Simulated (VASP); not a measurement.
# TmCr (P1) in VASP: single point with PBE

Aim: the single point of TmCr with PBE.

Program: VASP 6.6.1. These are calculated values, not measurements. Logs are shortened: lines on timing, memory, paths and dates and some standing lists are left out, and cuts for length are marked.

### 1 The cell of the first run

The typed cell holds 2 atoms: a = 3.895 Å, b = 3.772 Å, c = 3.939 Å, α = 59.27°, β = 57.94°, γ = 59.81°.

### 2 Single point, PBE, collinear spin, ferromagnetic start

INCAR

```
SYSTEM = TmCr
ALGO = Normal ; EDIFF = 1E-6
ENCUT = 600 ; GGA = PE
GGA_COMPAT = .False. ; ISIF = 2
ISMEAR = -1 ; ISPIN = 2
LASPH = .True. ; LCHARG = .False.
LMAXMIX = 6 ; LORBIT = 11
LREAL = .False. ; LWAVE = .False.
MAGMOM = 2 6 ; NBANDS = 28
NELM = 200 ; PREC = Accurate
SIGMA = 0.15
```

KPOINTS

```
Automatic mesh
0
Gamma
  2 2 2
  0.5 0.5 0.5
```

POSCAR

```
TmCr
1.0
   -0.7557464235      3.7546311894      0.7088542977
    2.7249404772      2.2759541315      1.2748253692
    1.4358249593      2.8858105693     -2.2643612865
Tm Cr
1 1
Direct
    0.9076150000      0.0193790000      0.0420660000
    1.1708340000      0.2762310000      0.2739610000
```

Potentials or basis: VASP PAW PBE potentials, release 64 (Tm, Cr_pv).

Started as:

```sh
$ cat potpaw_PBE.64/Tm/POTCAR potpaw_PBE.64/Cr_pv/POTCAR > POTCAR
$ mpirun -np 1 vasp_std > vasp.out
```

OUTCAR:

```text
SYSTEM = TmCr
   EDIFF = 1E-6
   ENCUT = 600
   GGA = PE
   ISIF = 2
   ISMEAR = -1
   ISPIN = 2
   LASPH = .True.
   LORBIT = 11
   LREAL = .False.
   NELM = 200
   PREC = Accurate

 ion  position               nearest neighbor table
   1  0.908  0.019  0.042-   2 2.29   2 2.31   2 2.39   2 2.42
   2  0.171  0.276  0.274-   1 2.29   1 2.31   1 2.39   1 2.42

  LATTYP: Found a triclinic cell.
 ALAT       =     3.8157025404
 B/A-ratio  =     2.9411344139
 C/A-ratio  =     1.0323499991
 COS(alpha) =     0.0024247063
 COS(beta)  =     0.5271239502
 COS(gamma) =     0.8173545760

  Lattice vectors:

 A1 = (   1.2891155179,  -0.6098564378,   3.5391866557)
 A2 = (   4.5474250895,   4.8108724453,   9.0620529783)
 A3 = (  -1.4358249593,  -2.8858105693,   2.2643612865)

Analysis of symmetry for initial positions (statically):
=====================================================================
 Subroutine PRICEL returns:
 Original cell was already a primitive cell.

 Routine SETGRP: Setting up the symmetry group for a
 triclinic supercell.

 Subroutine GETGRP returns: Found  1 space group operations
 (whereof  1 operations were pure point group operations)
 out of a pool of  2 trial point group operations.

The static configuration has the point symmetry C_1 .

Analysis of symmetry for dynamics (positions and initial velocities):
=====================================================================
 Subroutine PRICEL returns:
 Original cell was already a primitive cell.

 Routine SETGRP: Setting up the symmetry group for a
 triclinic supercell.

 Subroutine GETGRP returns: Found  1 space group operations
 (whereof  1 operations were pure point group operations)
 out of a pool of  2 trial point group operations.

The dynamic configuration has the point symmetry C_1 .

Analysis of structural, dynamic, and magnetic symmetry:
=====================================================================
 Subroutine PRICEL returns:
 Original cell was already a primitive cell.

 Routine SETGRP: Setting up the symmetry group for a
 triclinic supercell.

 Subroutine GETGRP returns: Found  1 space group operations
 (whereof  1 operations were pure point group operations)
 out of a pool of  2 trial point group operations.

The overall configuration has the point symmetry C_1 .

 Subroutine INISYM returns: Found  1 space group operations
 (whereof  1 operations are pure point group operations),
 and found     1 'primitive' translations

----------------------------------------------------------------------------------------

                                     Primitive cell

  volume of cell :      39.9725

  direct lattice vectors                    reciprocal lattice vectors
    -0.755746423  3.754631189  0.708854298    -0.220964346  0.200154737  0.114973937
     2.724940477  2.275954131  1.274825369     0.263868238  0.017349254  0.189428809
     1.435824959  2.885810569 -2.264361286     0.079384150  0.072425640 -0.298985671

  length of vectors
     3.894981700  3.772326541  3.939140514     0.319540556  0.325285593  0.317710164

  position of ions in fractional coordinates (direct lattice)
     0.907615000  0.019379000  0.042066000
     0.170834000  0.276231000  0.273961000

  ion indices of the primitive-cell ions
   primitive index   ion index
                 1           1
                 2           2

----------------------------------------------------------------------------------------

 KPOINTS: Automatic mesh

Automatic generation of k-mesh.
 Grid dimensions read from file:
 generate k-points for:    2    2    2

 Generating k-lattice:

  Cartesian coordinates                     Fractional coordinates (reciprocal lattice)
    -0.110482173  0.100077368  0.057486968     0.500000000  0.000000000  0.000000000
     0.131934119  0.008674627  0.094714405     0.000000000  0.500000000 -0.000000000
     0.039692075  0.036212820 -0.149492836    -0.000000000  0.000000000  0.500000000

  Length of vectors
     0.159770278  0.162642797  0.158855082

  Shift w.r.t. Gamma in fractional coordinates (k-lattice)
     0.500000000  0.500000000  0.500000000

 Subroutine IBZKPT returns following result:
 ===========================================

 Found      4 irreducible k-points:

 Following reciprocal coordinates:
            Coordinates               Weight
  0.250000  0.250000  0.250000      2.000000
 -0.250000  0.250000  0.250000      2.000000
  0.250000 -0.250000  0.250000      2.000000
 -0.250000 -0.250000  0.250000      2.000000
   k-points           NKPTS =      4   k-points in BZ     NKDIM =      4   number of bands    NBANDS=     28
   number of dos      NEDOS =    301   number of ions     NIONS =      2
   total plane-waves  NPLWV =  30720
   dimension x,y,z NGX =    32 NGY =   30 NGZ =   32
   dimension x,y,z NGXF=    64 NGYF=   60 NGZF=   64
   ions per type =               1   1
   NGX,Y,Z   is equivalent  to a cutoff of  13.66, 13.22, 13.51 a.u.
   NGXF,Y,Z  is equivalent  to a cutoff of  27.32, 26.44, 27.01 a.u.
 SYSTEM =  TmCr
   PREC   = accura    normal or accurate (medium, high low for compatibility)
   ISTART =      0    job   : 0-new  1-cont  2-samecut
   ICHARG =      2    charge: 1-file 2-atom 10-const
   ISPIN  =      2    spin polarized calculation?
   LNONCOLLINEAR =      F non collinear calculations
   LSORBIT =      F    spin-orbit coupling
   LASPH  =      T    aspherical Exc in radial PAW
   ENCUT  =  600.0 eV  44.10 Ry    6.64 a.u.   7.78  7.53  7.87*2*pi/ulx,y,z
   NELM   =    200;   NELMIN=  2; NELMDL= -5     # of ELM steps
   EDIFF  = 0.1E-05   stopping-criterion for ELM
   LREAL  =      F    real-space projection
   EDIFFG = 0.1E-04   stopping-criterion for IOM
   NSW    =      0    number of steps for IOM
   IBRION =     -1    ionic relax: 0-MD 1-quasi-New 2-CG
   NFREE  =      0    steps in history (QN), initial steepest desc. (CG)
   ISIF   =      2    stress and relaxation
   ISYM   =      2    0-nonsym 1-usesym 2-fastsym
   POTIM  = 0.5000    time-step for ionic-motion
   TEBEG  =    0.0;   TEEND  =   0.0 temperature during run
   PSTRESS=    0.0 pullay stress
   NELECT =      35.0000    total number of electrons
   NUPDOWN=      -1.0000    fix difference up-down
   EMIN   =  10.00;   EMAX   =-10.00  energy-range for DOS
   EFERMI =   0.00;   METHOD = LEGACY
   ISMEAR =    -1;   SIGMA  =   0.15  broadening in eV -4-tet -1-fermi 0-gaus
   EFERMI_NEDOS =   21; number of points for ismear=-14 and -15
   IALGO  =     38    algorithm
   IMIX   =      4    mixing-type and parameters
     AMIX     =   0.40;   BMIX     =  1.00
     AMIX_MAG =   1.60;   BMIX_MAG =  1.00
  volume/ion in A,a.u.               =      19.99       134.87
  Fermi-wavevector in a.u.,A,eV,Ry     =   1.566188  2.959666 33.374344  2.452945
  Thomas-Fermi vector in A             =   2.668553
   LORBIT       =     11    0 simple, 1 ext, 2 COOP (PROOUT), +10 PAW based schemes
   GGA     = PE    functional components
   LHFCALC =     F    Hartree Fock is set to
   AEXX    =    0.0000 exact exchange contribution
   IVDW    =     0    specifies the selected vdW correction
   LEPSILON=     F    determine dielectric tensor
   LRPA    =     F    only Hartree local field effects (RPA)
 spin polarized calculation
  energy-cutoff  :      600.00
  volume of cell :       39.97
 maximum number of plane-waves:      1343
   NGX = 15   NGY = 15   NGZ = 15

 number of electron      35.0000001 magnetization       3.8164467

 Free energy of the ion-electron system (eV)
  ---------------------------------------------------
  ext. energy  EPLUGINS =         0.00000000
  ---------------------------------------------------
  free energy    TOTEN  =        -8.98608652 eV

  energy without entropy =       -8.51848890  energy(sigma->0) =       -8.75228771

 E-fermi :   4.2485     XC(G=0): -11.2881

 val. band max:        4.2034886187   @ k =   0.2500   0.2500   0.2500
 cond. band min:       4.2618475036   @ k =   0.2500  -0.2500   0.2500
 fundamental gap:      0.0583588849
 Fermi energy:         4.2485084668

 spin component 1

 k-point     1 :       0.2500    0.2500    0.2500
  band No.  band energies     occupation
      1     -45.8356      1.00000
      2     -39.0565      1.00000
      3     -39.0174      1.00000
      4     -38.9997      1.00000
      5     -19.2715      1.00000
      6     -19.1705      1.00000
[... 20 lines left out ...]
     27      13.9987      0.00000
     28      15.9615      0.00000
[... 63 lines left out ...]
 k-point     4 :      -0.2500   -0.2500    0.2500
  band No.  band energies     occupation
      1     -45.8468      1.00000
      2     -39.0624      1.00000
      3     -39.0364      1.00000
      4     -38.9619      1.00000
      5     -19.2948      1.00000
      6     -19.1879      1.00000
[... 20 lines left out ...]
     27      11.8236      0.00000
     28      14.1617      0.00000
 Fermi energy:         4.2485084668

 spin component 2

 k-point     1 :       0.2500    0.2500    0.2500
  band No.  band energies     occupation
      1     -45.3162      1.00000
      2     -36.7622      1.00000
      3     -36.7077      1.00000
      4     -36.6227      1.00000
      5     -18.8703      1.00000
      6     -18.7415      1.00000
[... 20 lines left out ...]
     27      14.9847      0.00000
     28      16.3165      0.00000
[... 63 lines left out ...]
 k-point     4 :      -0.2500   -0.2500    0.2500
  band No.  band energies     occupation
      1     -45.3232      1.00000
      2     -36.7795      1.00000
      3     -36.7160      1.00000
      4     -36.5905      1.00000
      5     -18.8784      1.00000
      6     -18.7840      1.00000
[... 20 lines left out ...]
     27      14.7269      0.00000
     28      15.5279      0.00000

------------------------ aborting loop because EDIFF is reached ----------------------------------------

  FORCE on cell =-STRESS in cart. coord.  units (eV):
  Direction    XX          YY          ZZ          XY          YZ          ZX
  --------------------------------------------------------------------------------------
  -------------------------------------------------------------------------------------
  Total        4.4021278      4.1819720      3.4516581     -0.6823748     -0.0232338      0.4978832
  in kB      176.4462492    167.6219534    138.3494856    -27.3509698     -0.9312584     19.9561724
  external PRESSURE =     160.8058961 kB  Pullay stress =       0.0000000 kB

 VOLUME and BASIS-vectors are now :
 -----------------------------------------------------------------------------
  energy-cutoff  :      600.00
  volume of cell :       39.97
      direct lattice vectors                 reciprocal lattice vectors
    -0.755746423  3.754631189  0.708854298    -0.220964346  0.200154737  0.114973937
     2.724940477  2.275954131  1.274825369     0.263868238  0.017349254  0.189428809
     1.435824959  2.885810569 -2.264361286     0.079384150  0.072425640 -0.298985671

 POSITION                                       TOTAL-FORCE (eV/Angst)
 -----------------------------------------------------------------------------------
     -0.57272      3.57326      0.57282         0.495276      0.649339      0.515606
      1.01697      2.06071     -0.14710        -0.495276     -0.649339     -0.515606
 -----------------------------------------------------------------------------------
    total drift:                               -0.000041     -0.000756      0.000048

  FREE ENERGIE OF THE ION-ELECTRON SYSTEM (eV)
  ---------------------------------------------------
  free  energy   TOTEN  =        -8.9860865203 eV

  energy  without entropy=       -8.5184889041  energy(sigma->0) =       -8.75228771

 total charge

# of ion       s       p       d       f       tot
--------------------------------------------------
    1        2.247   5.957   0.922  12.539  21.665
    2        0.329   6.135   4.673   0.000  11.137
--------------------------------------------------
tot          2.576  12.092   5.595  12.539  32.802

 magnetization (x)

# of ion       s       p       d       f       tot
--------------------------------------------------
    1        0.061   0.042   0.140   1.048   1.291
    2        0.101   0.007   2.368   0.000   2.475
--------------------------------------------------
tot          0.162   0.049   2.508   1.048   3.767
```

Wall time 34 s (1 thread of Intel Xeon (Emerald Rapids), shared host); peak memory 0.21 GiB.

What came out:

* Free energy: -8.9861 eV
* Pressure: 16.1 GPa
* Largest force: 0.966 eV/Å
* Net moment: 3.82 μB per cell
* Site moments: Tm +1.29; Cr +2.48 μB
* Valence electrons inside the program's atomic spheres: Tm 21.66; Cr 11.14

Forces on the atoms (eV/Å):
```
Tm   0.495  0.649  0.516
Cr  -0.495 -0.649 -0.516
```

Stress tensor (GPa, compression positive):
```
17.64 -2.74  2.00
-2.74 16.76 -0.09
 2.00 -0.09 13.83
```

Levels at points of the mesh, in eV from the Fermi level:
Spin up:
```csv
k point,band 16,band 17,band 18,band 19,band 20,band 21,band 22,band 23
"(0.25, 0.25, 0.25)",-1.07,-1.06,-0.61,-0.52,-0.45,1.17,3.13,3.21
```
Spin down:
```
           k point  band 12  band 13  band 14  band 15  band 16  band 17  band 18  band 19  band 20  band 21
(0.25, 0.25, 0.25)    -0.39    -0.33    -0.31    -0.25    -0.07    -0.05     1.06     1.34     1.50     1.73
```

Caveat: the k points lie up to 1.02 Å⁻¹ apart, too coarse for converged energies, forces and pressures; the magnetic or orbital state may not be the lowest; an empty level that is flat over the whole mesh can mark a ghost state of the potentials, or a narrow d or f band; spin-orbit coupling is left out, which moves the levels of the heavy elements; semilocal functionals describe open f shells poorly, which spoils levels, moments and volumes. The state reached can hang on the start; a lower one may exist.
